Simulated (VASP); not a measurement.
# Sc2SiSe (R-3m) in VASP: notebook

Sc2SiSe is run at these levels: PBE; tasks: relaxation of cell and atoms, single point.

Program: VASP 6.6.1. These are calculated values, not measurements. Logs are shortened: lines on timing, memory, paths and dates and some standing lists are left out, and cuts for length are marked.

## 1. The cell of the first run

It takes space group R-3m (No. 166, trigonal). The conventional cell has a = 3.505 Å, b = 3.505 Å, c = 18.552 Å, α = 90.00°, β = 90.00°, γ = 120.00°. Sc (site symmetry 3m) has 3 Si at 2.36 Å and 3 Se at 2.75 Å and 3 Sc at 3.18 Å within 3.2 Å. Within 3.1 Å of Si (site symmetry -3m) lie 6 Sc at 2.36 Å. Se (site symmetry -3m) has 6 Sc at 2.75 Å and 6 Se at 3.51 Å and 6 Si at 3.70 Å within 3.7 Å.

The cell was generated, and may not be a known phase.

## 2. Relaxation of cell and atoms, PBE

INCAR

```
PREC = Accurate ; ENCUT = 600
EDIFF = 1E-6 ; ISMEAR = 0
SIGMA = 0.1 ; LREAL = F
LASPH = T ; NELM = 80
ALGO = Normal ; ISIF = 3
LWAVE = F ; LCHARG = F
GGA = PE ; IBRION = 2
NSW = 90 ; EDIFFG = -0.04
```

KPOINTS

```
regular mesh
0
Gamma
  6 6 6
```

POSCAR

```
Sc2SiSe
1.0
    1.7525632400      1.0118428600      6.1838399600
   -1.7525632400      1.0118428600      6.1838399600
    0.0000000000     -2.0236857200      6.1838399600
Sc Si Se
2 1 1
Direct
    0.2326320000      0.2326320000      0.2326320000
    0.7673680000      0.7673680000      0.7673680000
    0.5000000000      0.5000000000      0.5000000000
    0.0000000000      0.0000000000      0.0000000000
```

Potentials or basis: VASP PAW PBE potentials, release 64 (Sc_sv, Si, Se).

Started as:

```
$ cat potpaw_PBE.64/Sc_sv/POTCAR potpaw_PBE.64/Si/POTCAR potpaw_PBE.64/Se/POTCAR > POTCAR
$ mpirun -np 1 vasp_std > vasp.out
```

OUTCAR:

```text
PREC = Accurate
   ENCUT = 600
   EDIFF = 1E-6
   ISMEAR = 0
   LREAL = F
   LASPH = T
   NELM = 80
   ISIF = 3
   GGA = PE
   IBRION = 2
   NSW = 90
   EDIFFG = -0.04

 ion  position               nearest neighbor table
   1  0.233  0.233  0.233-   3 2.36   3 2.36   3 2.36   4 2.75   4 2.75   4 2.75   2 3.18   2 3.18
                             2 3.18
   2  0.767  0.767  0.767-   3 2.36   3 2.36   3 2.36   4 2.75   4 2.75   4 2.75   1 3.18   1 3.18
                             1 3.18
   3  0.500  0.500  0.500-   1 2.36   1 2.36   2 2.36   2 2.36   1 2.36   2 2.36
   4  0.000  0.000  0.000-   2 2.75   2 2.75   1 2.75   1 2.75   2 2.75   1 2.75

  LATTYP: Found a trigonal (rhomboedric) cell.
 ALAT       =     6.5065490496
 COS(alpha) =     0.8548971386

  Lattice vectors:

 A1 = (   1.7525632400,   1.0118428600,   6.1838399600)
 A2 = (  -1.7525632400,   1.0118428600,   6.1838399600)
 A3 = (   0.0000000000,  -2.0236857200,   6.1838399600)

Analysis of symmetry for initial positions (statically):
=====================================================================
 Subroutine PRICEL returns:
 Original cell was already a primitive cell.

 Routine SETGRP: Setting up the symmetry group for a
 trigonal (rhombohedral) supercell.

 Subroutine GETGRP returns: Found 12 space group operations
 (whereof 12 operations were pure point group operations)
 out of a pool of 12 trial point group operations.

The static configuration has the point symmetry D_3d.

Analysis of symmetry for dynamics (positions and initial velocities):
=====================================================================
 Subroutine PRICEL returns:
 Original cell was already a primitive cell.

 Routine SETGRP: Setting up the symmetry group for a
 trigonal (rhombohedral) supercell.

 Subroutine GETGRP returns: Found 12 space group operations
 (whereof 12 operations were pure point group operations)
 out of a pool of 12 trial point group operations.

The dynamic configuration has the point symmetry D_3d.

 Subroutine INISYM returns: Found 12 space group operations
 (whereof 12 operations are pure point group operations),
 and found     1 'primitive' translations

----------------------------------------------------------------------------------------

[... 91 lines left out ...]
   LNONCOLLINEAR =      F non collinear calculations
   LSORBIT =      F    spin-orbit coupling
   LASPH  =      T    aspherical Exc in radial PAW
   ENCUT  =  600.0 eV  44.10 Ry    6.64 a.u.  13.00 13.00 13.00*2*pi/ulx,y,z
   NELM   =     80;   NELMIN=  2; NELMDL= -5     # of ELM steps
   EDIFF  = 0.1E-05   stopping-criterion for ELM
   LREAL  =      F    real-space projection
   EDIFFG = -.4E-01   stopping-criterion for IOM
   NSW    =     90    number of steps for IOM
   IBRION =      2    ionic relax: 0-MD 1-quasi-New 2-CG
   NFREE  =      1    steps in history (QN), initial steepest desc. (CG)
   ISIF   =      3    stress and relaxation
   ISYM   =      2    0-nonsym 1-usesym 2-fastsym
   POTIM  = 0.5000    time-step for ionic-motion
   TEBEG  =    0.0;   TEEND  =   0.0 temperature during run
   PSTRESS=    0.0 pullay stress
   NELECT =      32.0000    total number of electrons
   NUPDOWN=      -1.0000    fix difference up-down
   EMIN   =  10.00;   EMAX   =-10.00  energy-range for DOS
   EFERMI =   0.00;   METHOD = LEGACY
   ISMEAR =     0;   SIGMA  =   0.10  broadening in eV -4-tet -1-fermi 0-gaus
   EFERMI_NEDOS =   21; number of points for ismear=-14 and -15
   IALGO  =     38    algorithm
   IMIX   =      4    mixing-type and parameters
     AMIX     =   0.40;   BMIX     =  1.00
     AMIX_MAG =   1.60;   BMIX_MAG =  1.00
  volume/ion in A,a.u.               =      16.45       111.00
  Fermi-wavevector in a.u.,A,eV,Ry     =   1.287437  2.432904 22.551584  1.657495
  Thomas-Fermi vector in A             =   2.419452
   LORBIT       =      0    0 simple, 1 ext, 2 COOP (PROOUT), +10 PAW based schemes
   GGA     = PE    functional components
   LHFCALC =     F    Hartree Fock is set to
   AEXX    =    0.0000 exact exchange contribution
   IVDW    =     0    specifies the selected vdW correction
   LEPSILON=     F    determine dielectric tensor
   LRPA    =     F    only Hartree local field effects (RPA)
 conjugate gradient relaxation of ions
 non-spin polarized calculation
 Gauss-broadening in eV      SIGMA  =   0.10
  energy-cutoff  :      600.00
  volume of cell :       65.80
 maximum number of plane-waves:      2208
 NGX is ok and might be reduce to    54

--------------------------------------- Ionic step        1  -------------------------------------------

 number of electron      32.0000001 magnetization

 Free energy of the ion-electron system (eV)
  ---------------------------------------------------
  ext. energy  EPLUGINS =         0.00000000
  ---------------------------------------------------
  free energy    TOTEN  =       -23.28937002 eV

  energy without entropy =      -23.27933380  energy(sigma->0) =      -23.28435191

------------------------ aborting loop because EDIFF is reached ----------------------------------------

  FORCE on cell =-STRESS in cart. coord.  units (eV):
  Direction    XX          YY          ZZ          XY          YZ          ZX
  --------------------------------------------------------------------------------------
  -------------------------------------------------------------------------------------
  Total       15.9792712     15.9792712     13.6526442      0.0000000      0.0000000     -0.0000000
  in kB      389.1090110    389.1090122    332.4536414      0.0000000      0.0000000     -0.0000000
  external PRESSURE =     370.2238882 kB  Pullay stress =       0.0000000 kB
[... 1217 lines left out ...]
  FREE ENERGIE OF THE ION-ELECTRON SYSTEM (eV)
  ---------------------------------------------------
  free  energy   TOTEN  =       -25.9741737815 eV

  energy  without entropy=      -25.9692861351  energy(sigma->0) =      -25.97172996

[... ionic steps 4 to 7 ...]

--------------------------------------- Ionic step        8  -------------------------------------------

 number of electron      31.9999999 magnetization

------------------------ aborting loop because EDIFF is reached ----------------------------------------
[... 71 lines left out ...]
--------------------------------------- Ionic step       10  -------------------------------------------

 number of electron      31.9999998 magnetization

 Free energy of the ion-electron system (eV)
  ---------------------------------------------------
  ext. energy  EPLUGINS =         0.00000000
  ---------------------------------------------------
  free energy    TOTEN  =       -26.08963850 eV

  energy without entropy =      -26.08456371  energy(sigma->0) =      -26.08710111

 E-fermi :   5.0941     XC(G=0): -10.2047

 val. band max:        4.9839031173   @ k =   0.1667   0.1667   0.0000
 cond. band min:       5.1020087952   @ k =   0.5000   0.5000   0.1667
 fundamental gap:      0.1181056779
 Fermi energy:         5.0941325706
[... 583 lines left out ...]
  FREE ENERGIE OF THE ION-ELECTRON SYSTEM (eV)
  ---------------------------------------------------
  free  energy   TOTEN  =       -26.0896385019 eV

  energy  without entropy=      -26.0845637135  energy(sigma->0) =      -26.08710111

 reached required accuracy - stopping structural energy minimisation
```

Run time: 11 min. Hardware: 1 thread of Intel Xeon 6975P-C (Granite Rapids), shared host; peak memory 0.47 GiB.

Results:

```yaml
Free_energy: -26.0896 eV
Relaxed_volume: 20.69 Å³/atom
Relaxed_cell: a = 6.813 Å, b = 6.813 Å, c = 6.813 Å, α = 32.84°, β = 32.84°, γ = 32.84°
Space_group_after_relaxing_to_0.1_Å: R-3m (No. 166)
Energy_gained_by_relaxing: 700.1 meV/atom
Ionic_steps: 10
Pressure_after_relaxing: 0.0 GPa
Largest_force_after_relaxing: 0.017 eV/Å
Band_gap_on_the_k_mesh: zero (bands 16 and 17 overlap by 1.08 eV)
```

Forces in eV/Å, atoms in the order of the input:
```
Sc   0.000  0.000  0.017
Sc   0.000  0.000 -0.017
Si   0.000  0.000  0.000
Se   0.000  0.000  0.000
```

The path:
| step | energy change (eV) | largest force (eV/Å) | pressure (GPa) | volume (Å³) |
| --- | --- | --- | --- | --- |
| 1 | 0.0000 | 5.7210 | 37.02 | 65.80 |
| 2 | -1.4290 | 0.7443 | -12.74 | 109.01 |
| 3 | -2.6848 | 0.6663 | -2.71 | 87.03 |
| 4 | -2.6889 | 0.7586 | -2.01 | 86.23 |
| 5 | -2.6892 | 0.8133 | -1.60 | 85.79 |
| 6 | -2.7676 | 0.5114 | -0.39 | 83.78 |
| 7 | -2.7946 | 0.1537 | 1.23 | 81.60 |
| 8 | -2.7949 | 0.1824 | 1.09 | 81.77 |
| 9 | -2.7993 | 0.0520 | -0.49 | 83.19 |
| 10 | -2.8003 | 0.0167 | -0.04 | 82.76 |

Final structure:
```yaml
crystal:
  lattice:
    - [1.92613, 1.11205, 6.43989]
    - [-1.92613, 1.11205, 6.43989]
    - [0.00000, -2.22410, 6.43989]
  atoms:
    - { symbol: Sc, position: [0.24555, 0.24555, 0.24555] }
    - { symbol: Sc, position: [0.75445, 0.75445, 0.75445] }
    - { symbol: Si, position: [0.50000, 0.50000, 0.50000] }
    - { symbol: Se, position: [0.00000, 0.00000, 0.00000] }
```

Caveat: the volume moved by over 15 % at a fixed basis, so the end points are rough.

## 3. Single point, PBE

This run uses another cell than the first one, of 20.62 Å³/atom.

INCAR

```
PREC = Accurate
ENCUT = 520
EDIFF = 1E-6
ISMEAR = 0
SIGMA = 0.1
LREAL = F
LASPH = T
NELM = 60
ALGO = Normal
ISIF = 2
LWAVE = F
LCHARG = F
GGA = PE
NBANDS = 24
```

KPOINTS

```
Automatic mesh
0
Gamma
  12 12 12
```

POSCAR

```
Sc2SiSe
1.0
    1.9205473185      1.1088285114      6.4555212182
   -1.9205473185      1.1088285114      6.4555212182
    0.0000000000     -2.2176570227      6.4555212182
Sc Si Se
2 1 1
Direct
    0.2456545880      0.2456545880      0.2456545880
    0.7543454120      0.7543454120      0.7543454120
    0.5000000000      0.5000000000      0.5000000000
    0.0000000000      0.0000000000      0.0000000000
```

Potentials or basis: VASP PAW PBE potentials, release 64 (Sc_sv, Si, Se).

Started as:

```
$ cat potpaw_PBE.64/Sc_sv/POTCAR potpaw_PBE.64/Si/POTCAR potpaw_PBE.64/Se/POTCAR > POTCAR
$ mpirun -np 1 vasp_std > vasp.out
```

OUTCAR:

```text
PREC = Accurate
   ENCUT = 520
   EDIFF = 1E-6
   ISMEAR = 0
   LREAL = F
   LASPH = T
   NELM = 60
   ISIF = 2
   GGA = PE

 ion  position               nearest neighbor table
   1  0.246  0.246  0.246-   3 2.69   3 2.69   3 2.69   4 2.79   4 2.79   4 2.79
   2  0.754  0.754  0.754-   3 2.69   3 2.69   3 2.69   4 2.79   4 2.79   4 2.79
   3  0.500  0.500  0.500-   1 2.69   1 2.69   2 2.69   2 2.69   1 2.69   2 2.69
   4  0.000  0.000  0.000-   2 2.79   2 2.79   1 2.79   1 2.79   2 2.79   1 2.79

  LATTYP: Found a trigonal (rhomboedric) cell.
 ALAT       =     6.8258154728
 COS(alpha) =     0.8416671853

  Lattice vectors:

 A1 = (   1.9205473185,   1.1088285114,   6.4555212182)
 A2 = (  -1.9205473185,   1.1088285114,   6.4555212182)
 A3 = (   0.0000000000,  -2.2176570227,   6.4555212182)

Analysis of symmetry for initial positions (statically):
=====================================================================
 Subroutine PRICEL returns:
 Original cell was already a primitive cell.

 Routine SETGRP: Setting up the symmetry group for a
[... 166 lines left out ...]
  ---------------------------------------------------
  ext. energy  EPLUGINS =         0.00000000
  ---------------------------------------------------
  free energy    TOTEN  =       -26.10216293 eV

  energy without entropy =      -26.09750782  energy(sigma->0) =      -26.09983538

 E-fermi :   5.1948     XC(G=0): -10.2199

 val. band max:        5.1882993295   @ k =   0.3333   0.2500   0.2500
 cond. band min:       5.2008483655   @ k =  -0.4167   0.5000   0.0833
 fundamental gap:      0.0125490360
 Fermi energy:         5.1948293134

 k-point     1 :       0.0000    0.0000    0.0000
  band No.  band energies     occupation
      1     -44.4054      2.00000
      2     -44.3986      2.00000
      3     -23.1084      2.00000
      4     -23.0206      2.00000
      5     -23.0145      2.00000
      6     -23.0145      2.00000
[... 637 lines left out ...]
     23       8.1181      0.00000
     24       8.6214      0.00000

 [... further k-points ...]
[... 5 lines left out ...]
  --------------------------------------------------------------------------------------
  -------------------------------------------------------------------------------------
  Total        0.0880642      0.0880642      0.0944312      0.0000000      0.0000000      0.0000000
  in kB        1.7105586      1.7105586      1.8342317      0.0000000      0.0000000      0.0000000
  external PRESSURE =       1.7517830 kB  Pullay stress =       0.0000000 kB

 VOLUME and BASIS-vectors are now :
 -----------------------------------------------------------------------------
  energy-cutoff  :      520.00
  volume of cell :       82.48
      direct lattice vectors                 reciprocal lattice vectors
     1.920547318  1.108828511  6.455521218     0.260342453  0.150308785  0.051635387
    -1.920547318  1.108828511  6.455521218    -0.260342453  0.150308785  0.051635387
     0.000000000 -2.217657023  6.455521218     0.000000000 -0.300617571  0.051635387

 POSITION                                       TOTAL-FORCE (eV/Angst)
 -----------------------------------------------------------------------------------
      0.00000      0.00000      4.75749         0.000000      0.000000      0.002059
      0.00000      0.00000     14.60908         0.000000     -0.000000     -0.002059
      0.00000      0.00000      9.68328         0.000000      0.000000     -0.000000
      0.00000      0.00000      0.00000         0.000000      0.000000     -0.000000
 -----------------------------------------------------------------------------------
    total drift:                               -0.000000     -0.000000      0.000000

  FREE ENERGIE OF THE ION-ELECTRON SYSTEM (eV)
  ---------------------------------------------------
  free  energy   TOTEN  =       -26.1021629278 eV

  energy  without entropy=      -26.0975078227  energy(sigma->0) =      -26.09983538
```

OSZICAR:

```text
N       E                     dE             d eps       ncg     rms          rms(c)
DAV:   1     0.412905642047E+03    0.41291E+03   -0.14498E+04  9120   0.133E+03
DAV:   2     0.427210942126E+01   -0.40863E+03   -0.39748E+03 10600   0.493E+02
DAV:   3    -0.290863004118E+02   -0.33358E+02   -0.31742E+02 15336   0.150E+02
DAV:   4    -0.301358151862E+02   -0.10495E+01   -0.10443E+01 14720   0.227E+01
DAV:   5    -0.301482011863E+02   -0.12386E-01   -0.12381E-01 13408   0.308E+00    0.116E+01
DAV:   6    -0.261495388496E+02    0.39987E+01   -0.13769E+01 14232   0.306E+01    0.380E+00
DAV:   7    -0.261176309440E+02    0.31908E-01   -0.61880E-01 15240   0.614E+00    0.210E+00
DAV:   8    -0.261073155109E+02    0.10315E-01   -0.10928E-01 13048   0.358E+00    0.592E-01
DAV:   9    -0.261021613158E+02    0.51542E-02   -0.41696E-02 13472   0.193E+00    0.236E-01
DAV:  10    -0.261025236710E+02   -0.36236E-03   -0.68678E-03 13320   0.774E-01    0.177E-01
DAV:  11    -0.261021660413E+02    0.35763E-03   -0.15774E-03 13472   0.355E-01    0.212E-02
DAV:  12    -0.261021661984E+02   -0.15708E-06   -0.19763E-04 15984   0.108E-01    0.125E-02
DAV:  13    -0.261021626632E+02    0.35352E-05   -0.10238E-05 11848   0.299E-02    0.649E-03
DAV:  14    -0.261021629278E+02   -0.26454E-06   -0.73454E-07  7600   0.176E-02
   1 F= -.26102163E+02 E0= -.26099835E+02  d E =-.465511E-02
```

Run time: 12 min. Hardware: 1 thread of Intel Xeon 6975P-C (Granite Rapids), shared host; peak memory 0.64 GiB.

Results:

```yaml
Free_energy: -26.1022 eV
Pressure: 0.2 GPa
Band_gap_on_the_k_mesh: zero (bands 16 and 17 overlap by 1.10 eV)
```

Forces in eV/Å, atoms in the order of the input:
```
Sc   0.000  0.000  0.002
Sc   0.000  0.000 -0.002
Si   0.000  0.000  0.000
Se   0.000  0.000  0.000
```

(Continued in part 2 of 2.)

The gap in the log of VASP goes by the Fermi energy; the results here count the filled bands.